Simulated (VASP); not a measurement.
# AcAs (P6_3mc) in VASP: relaxation of shape and atoms at fixed volume with PBEsol

Aim: the relaxation of shape and atoms at fixed volume of AcAs with PBEsol.

Program: VASP 6.6.1. These are calculated values, not measurements. Logs are shortened: lines on timing, memory, paths and dates and some standing lists are left out, and cuts for length are marked.

## (1) The cell of the first run

Symmetry: P6_3mc, No. 186, hexagonal system. The conventional cell has a = 5.338 Å, b = 5.338 Å, c = 6.347 Å, α = 90.00°, β = 90.00°, γ = 120.00°. Ac (site symmetry 3m) has 5 As at 3.08 to 3.18 Å within 4.1 Å. Within 4.1 Å of As (site symmetry 3m) lie 5 Ac at 3.08 to 3.18 Å.

## (2) Relaxation of shape and atoms at fixed volume, PBEsol (39.15 Å³/atom)

The input, INCAR:

```
ALGO     = Normal         # electronic algorithm
EDIFF    = 1E-6           # SCF threshold, eV
EDIFFG   = -0.01          # ionic threshold
ENCUT    = 600            # plane-wave cutoff, eV
GGA      = PS             # functional
IBRION   = 2              # ionic algorithm
ISIF     = 4              # what is computed and relaxed
ISMEAR   = 0              # smearing method
LASPH    = True           # aspherical terms in the spheres
LCHARG   = False          # write CHGCAR
LREAL    = False          # projectors in reciprocal space
LWAVE    = False          # write WAVECAR
NELM     = 100            # most SCF steps
NSW      = 60             # ionic steps
PREC     = Accurate       # precision mode
SIGMA    = 0.05           # smearing width, eV
```

The input, KPOINTS:

```
k-points
0
Gamma
  4 4 2
```

The input, POSCAR:

```
AcAs
1.0
    5.3375708915      0.0000000001      0.0000000000
   -2.6687854458      4.6224719865      0.0000000000
    0.0000000000      0.0000000000      6.3466324397
Ac As
2 2
Direct
    0.6666666667      0.3333333333      0.0616856527
    0.3333333333      0.6666666667      0.5616856527
    0.6666666667      0.3333333333      0.5635143473
    0.3333333333      0.6666666667      0.0635143473
```

Potentials or basis: VASP PAW PBE potentials, release 64 (Ac, As).

On the command line:

```
> cat potpaw_PBE.64/Ac/POTCAR potpaw_PBE.64/As/POTCAR > POTCAR
> mpirun -np 1 vasp_std > vasp.out
```

OUTCAR:

```text
EDIFF = 1E-6
   EDIFFG = -0.01
   ENCUT = 600
   GGA = PS
   IBRION = 2
   ISIF = 4
   ISMEAR = 0
   LASPH = True
   LREAL = False
   NELM = 100
   NSW = 60
   PREC = Accurate

 ion  position               nearest neighbor table
   1  0.667  0.333  0.062-   4 3.08   4 3.08   4 3.08   3 3.16   3 3.18
   2  0.333  0.667  0.562-   3 3.08   3 3.08   3 3.08   4 3.16   4 3.18
   3  0.667  0.333  0.564-   2 3.08   2 3.08   2 3.08   1 3.16   1 3.18
   4  0.333  0.667  0.064-   1 3.08   1 3.08   1 3.08   2 3.16   2 3.18

  LATTYP: Found a hexagonal cell.
 ALAT       =     5.3375708915
 C/A-ratio  =     1.1890488330

  Lattice vectors:

 A1 = (   5.3375708915,   0.0000000001,   0.0000000000)
 A2 = (  -2.6687854458,   4.6224719865,   0.0000000000)
 A3 = (   0.0000000000,   0.0000000000,   6.3466324397)

Analysis of symmetry for initial positions (statically):
=====================================================================
 Subroutine PRICEL returns:
 Original cell was already a primitive cell.

 Routine SETGRP: Setting up the symmetry group for a
 hexagonal supercell.

 Subroutine GETGRP returns: Found 12 space group operations
 (whereof  6 operations were pure point group operations)
 out of a pool of 24 trial point group operations.

The static configuration has the point symmetry C_3v.
 The point group associated with its full space group is C_6v.

Analysis of symmetry for dynamics (positions and initial velocities):
=====================================================================
 Subroutine PRICEL returns:
 Original cell was already a primitive cell.

 Routine SETGRP: Setting up the symmetry group for a
 hexagonal supercell.

 Subroutine GETGRP returns: Found 12 space group operations
 (whereof  6 operations were pure point group operations)
 out of a pool of 24 trial point group operations.

The dynamic configuration has the point symmetry C_3v.
 The point group associated with its full space group is C_6v.

 Subroutine INISYM returns: Found 12 space group operations
 (whereof  6 operations are pure point group operations),
 and found     1 'primitive' translations

----------------------------------------------------------------------------------------

                                     Primitive cell

  volume of cell :     156.5890

  direct lattice vectors                    reciprocal lattice vectors
     5.337570892  0.000000000  0.000000000     0.187351142  0.108167232  0.000000000
    -2.668785446  4.622471986  0.000000000    -0.000000000  0.216334464  0.000000000
     0.000000000  0.000000000  6.346632440     0.000000000  0.000000000  0.157563875

  length of vectors
     5.337570892  5.337570891  6.346632440     0.216334464  0.216334464  0.157563875

  position of ions in fractional coordinates (direct lattice)
     0.666666667  0.333333333  0.061685653
     0.333333333  0.666666667  0.561685653
     0.666666667  0.333333333  0.563514347
     0.333333333  0.666666667  0.063514347

  ion indices of the primitive-cell ions
   primitive index   ion index
                 1           1
                 2           2
                 3           3
                 4           4

----------------------------------------------------------------------------------------

 KPOINTS: k-points

Automatic generation of k-mesh.
 Grid dimensions read from file:
 generate k-points for:    4    4    2

 Generating k-lattice:

  Cartesian coordinates                     Fractional coordinates (reciprocal lattice)
     0.046837785  0.027041808  0.000000000     0.250000000  0.000000000  0.000000000
    -0.000000000  0.054083616  0.000000000     0.000000000  0.250000000  0.000000000
     0.000000000  0.000000000  0.078781937     0.000000000  0.000000000  0.500000000

  Length of vectors
     0.054083616  0.054083616  0.078781937

  Shift w.r.t. Gamma in fractional coordinates (k-lattice)
     0.000000000  0.000000000  0.000000000

 Subroutine IBZKPT returns following result:
 ===========================================

 Found      8 irreducible k-points:

 Following reciprocal coordinates:
            Coordinates               Weight
  0.000000  0.000000  0.000000      1.000000
  0.250000  0.000000  0.000000      6.000000
  0.500000  0.000000  0.000000      3.000000
  0.250000  0.250000  0.000000      6.000000
  0.000000  0.000000  0.500000      1.000000
  0.250000  0.000000  0.500000      6.000000
  0.500000  0.000000  0.500000      3.000000
  0.250000  0.250000  0.500000      6.000000
   k-points           NKPTS =      8   k-points in BZ     NKDIM =      8   number of bands    NBANDS=     20
   number of dos      NEDOS =    301   number of ions     NIONS =      4
   total plane-waves  NPLWV = 124416
   dimension x,y,z NGX =    48 NGY =   48 NGZ =   54
   dimension x,y,z NGXF=    96 NGYF=   96 NGZF=  108
   ions per type =               2   2
   NGX,Y,Z   is equivalent  to a cutoff of  14.95, 14.95, 14.14 a.u.
   NGXF,Y,Z  is equivalent  to a cutoff of  29.90, 29.90, 28.29 a.u.
 SYSTEM =  unknown system
   PREC   = accura    normal or accurate (medium, high low for compatibility)
   ISTART =      0    job   : 0-new  1-cont  2-samecut
   ICHARG =      2    charge: 1-file 2-atom 10-const
   ISPIN  =      1    spin polarized calculation?
   LNONCOLLINEAR =      F non collinear calculations
   LSORBIT =      F    spin-orbit coupling
   LASPH  =      T    aspherical Exc in radial PAW
   ENCUT  =  600.0 eV  44.10 Ry    6.64 a.u.  10.66 10.66 12.68*2*pi/ulx,y,z
   NELM   =    100;   NELMIN=  2; NELMDL= -5     # of ELM steps
   EDIFF  = 0.1E-05   stopping-criterion for ELM
   LREAL  =      F    real-space projection
   EDIFFG = -.1E-01   stopping-criterion for IOM
   NSW    =     60    number of steps for IOM
   IBRION =      2    ionic relax: 0-MD 1-quasi-New 2-CG
   NFREE  =      1    steps in history (QN), initial steepest desc. (CG)
   ISIF   =      4    stress and relaxation
   ISYM   =      2    0-nonsym 1-usesym 2-fastsym
   POTIM  = 0.5000    time-step for ionic-motion
   TEBEG  =    0.0;   TEEND  =   0.0 temperature during run
   PSTRESS=    0.0 pullay stress
   NELECT =      32.0000    total number of electrons
   NUPDOWN=      -1.0000    fix difference up-down
   EMIN   =  10.00;   EMAX   =-10.00  energy-range for DOS
   EFERMI =   0.00;   METHOD = LEGACY
   ISMEAR =     0;   SIGMA  =   0.05  broadening in eV -4-tet -1-fermi 0-gaus
   EFERMI_NEDOS =   21; number of points for ismear=-14 and -15
   IALGO  =     38    algorithm
   IMIX   =      4    mixing-type and parameters
     AMIX     =   0.40;   BMIX     =  1.00
     AMIX_MAG =   1.60;   BMIX_MAG =  1.00
  volume/ion in A,a.u.               =      39.15       264.18
  Fermi-wavevector in a.u.,A,eV,Ry     =   0.964283  1.822230 12.651258  0.929841
  Thomas-Fermi vector in A             =   2.093901
   LORBIT       =      0    0 simple, 1 ext, 2 COOP (PROOUT), +10 PAW based schemes
   GGA     = PS    functional components
   LHFCALC =     F    Hartree Fock is set to
   AEXX    =    0.0000 exact exchange contribution
   IVDW    =     0    specifies the selected vdW correction
   LEPSILON=     F    determine dielectric tensor
   LRPA    =     F    only Hartree local field effects (RPA)
 conjugate gradient relaxation of ions
 non-spin polarized calculation
 Gauss-broadening in eV      SIGMA  =   0.05
  energy-cutoff  :      600.00
  volume of cell :      156.59
 maximum number of plane-waves:      5257
 NGX is ok and might be reduce to    48
   NGX = 21   NGY = 21   NGZ = 25

--------------------------------------- Ionic step        1  -------------------------------------------

 number of electron      32.0000001 magnetization

 Free energy of the ion-electron system (eV)
  ---------------------------------------------------
  ext. energy  EPLUGINS =         0.00000000
  ---------------------------------------------------
  free energy    TOTEN  =       -23.77277456 eV

  energy without entropy =      -23.77277456  energy(sigma->0) =      -23.77277456

------------------------ aborting loop because EDIFF is reached ----------------------------------------

  FORCE on cell =-STRESS in cart. coord.  units (eV):
  Direction    XX          YY          ZZ          XY          YZ          ZX
  --------------------------------------------------------------------------------------
  -------------------------------------------------------------------------------------
  Total       -0.1603780     -0.1603780      0.4639257     -0.0000000      0.0000000      0.0000000
  in kB       -1.6409452     -1.6409452      4.7467651     -0.0000000      0.0000000      0.0000000
  external PRESSURE =       0.4882916 kB  Pullay stress =       0.0000000 kB

 VOLUME and BASIS-vectors are now :
 -----------------------------------------------------------------------------
  energy-cutoff  :      600.00
  volume of cell :      156.59
      direct lattice vectors                 reciprocal lattice vectors
     5.337570892  0.000000000  0.000000000     0.187351142  0.108167232  0.000000000
    -2.668785446  4.622471986  0.000000000    -0.000000000  0.216334464  0.000000000
     0.000000000  0.000000000  6.346632440     0.000000000  0.000000000  0.157563875
[... 115 lines left out ...]
 POSITION                                       TOTAL-FORCE (eV/Angst)
 -----------------------------------------------------------------------------------
      2.66365      1.53786      0.39353         0.000000      0.000000      0.010210
     -0.00000      3.07571      3.57911         0.000000      0.000000      0.010210
      2.66365      1.53786      3.58971        -0.000000     -0.000000     -0.010210
     -0.00000      3.07571      0.40413        -0.000000     -0.000000     -0.010210
 -----------------------------------------------------------------------------------
    total drift:                                0.000000     -0.000000     -0.000185

  FREE ENERGIE OF THE ION-ELECTRON SYSTEM (eV)
  ---------------------------------------------------
  free  energy   TOTEN  =       -23.7740123547 eV

  energy  without entropy=      -23.7740123547  energy(sigma->0) =      -23.77401235

--------------------------------------- Ionic step        5  -------------------------------------------

 number of electron      32.0000001 magnetization

 Free energy of the ion-electron system (eV)
  ---------------------------------------------------
  ext. energy  EPLUGINS =         0.00000000
  ---------------------------------------------------
  free energy    TOTEN  =       -23.77403077 eV

  energy without entropy =      -23.77403077  energy(sigma->0) =      -23.77403077

 E-fermi :   3.7441     XC(G=0):  -8.6453

 val. band max:        3.5207123940   @ k =   0.0000   0.0000   0.0000
 cond. band min:       3.9809538975   @ k =   0.2500   0.2500   0.0000
 fundamental gap:      0.4602415035
 Fermi energy:         3.7440670365

 k-point     1 :       0.0000    0.0000    0.0000
  band No.  band energies     occupation
      1     -31.2729      2.00000
      2     -31.2460      2.00000
      3     -11.3141      2.00000
      4     -11.1354      2.00000
      5     -11.1354      2.00000
      6     -10.9677      2.00000
[... 12 lines left out ...]
     19       4.9515      0.00000
     20       6.4234      0.00000
[... 181 lines left out ...]
 POSITION                                       TOTAL-FORCE (eV/Angst)
 -----------------------------------------------------------------------------------
      2.66366      1.53787      0.39400        -0.000000     -0.000000      0.009619
     -0.00000      3.07573      3.57954         0.000000      0.000000      0.009619
      2.66366      1.53787      3.58919        -0.000000     -0.000000     -0.009619
     -0.00000      3.07573      0.40366         0.000000      0.000000     -0.009619
 -----------------------------------------------------------------------------------
    total drift:                                0.000000     -0.000000     -0.000080

  FREE ENERGIE OF THE ION-ELECTRON SYSTEM (eV)
  ---------------------------------------------------
  free  energy   TOTEN  =       -23.7740307725 eV

  energy  without entropy=      -23.7740307725  energy(sigma->0) =      -23.77403077

 reached required accuracy - stopping structural energy minimisation
```

It took 64 s on 1 thread of Intel Xeon 6975P-C (Granite Rapids), shared host; peak memory 0.36 GiB.

What came out:

```
Free energy                  : -23.7740 eV
Energy gained by relaxing    : 0.3 meV/atom
Ionic steps                  : 5
Pressure after relaxing      : 0.0 GPa
Largest force after relaxing : 0.010 eV/Å
Band gap on the k mesh       : 0.46 eV (least direct gap 0.83 eV)
```

Forces in eV/Å, atoms in the order of the input:
```
Ac   0.000  0.000  0.010
Ac   0.000  0.000  0.010
As   0.000  0.000 -0.010
As   0.000  0.000 -0.010
```

The path:
| step | energy change (eV) | largest force (eV/Å) | pressure (GPa) | volume (Å³) |
| --- | --- | --- | --- | --- |
| 1 | 0.0000 | 0.0141 | 0.05 | 156.59 |
| 2 | -0.0011 | 0.0093 | 0.00 | 156.59 |
| 3 | -0.0012 | 0.0102 | 0.01 | 156.59 |
| 4 | -0.0012 | 0.0102 | 0.01 | 156.59 |
| 5 | -0.0013 | 0.0096 | 0.01 | 156.59 |

Final structure:
```
Ac As
1.0
     5.32732    0.00000    0.00000
    -2.66366    4.61360    0.00000
     0.00000    0.00000    6.37107
Ac As
2 2
Direct
  0.66667 0.33333 0.06184
  0.33333 0.66667 0.56184
  0.66667 0.33333 0.56336
  0.33333 0.66667 0.06336
```

Levels at points of the mesh, in eV from the valence-band top:
| k point | band 13 | band 14 | band 15 | band 16 | band 17 | band 18 | band 19 | band 20 |
| --- | --- | --- | --- | --- | --- | --- | --- | --- |
| (0.00, 0.00, 0.00) | -1.40 | -1.40 | -0.71 | 0.00 | 1.12 | 1.43 | 1.43 | 2.90 |
| (0.50, 0.00, 0.00) | -0.85 | -0.76 | -0.69 | -0.46 | 0.89 | 1.60 | 1.77 | 3.01 |
| (0.00, 0.00, 0.50) | -1.68 | -1.68 | -1.68 | -1.68 | 2.08 | 2.08 | 3.33 | 3.33 |
| (0.50, 0.00, 0.50) | -1.38 | -1.38 | -0.85 | -0.85 | 2.00 | 2.00 | 2.94 | 2.94 |

Caveat: the k points lie up to 0.49 Å⁻¹ apart in the final cell; the PAW data sets were made with another functional, which shifts forces and pressure a little; spin-orbit coupling is left out, which moves the levels of the heavy elements. A k mesh can miss the band edges.
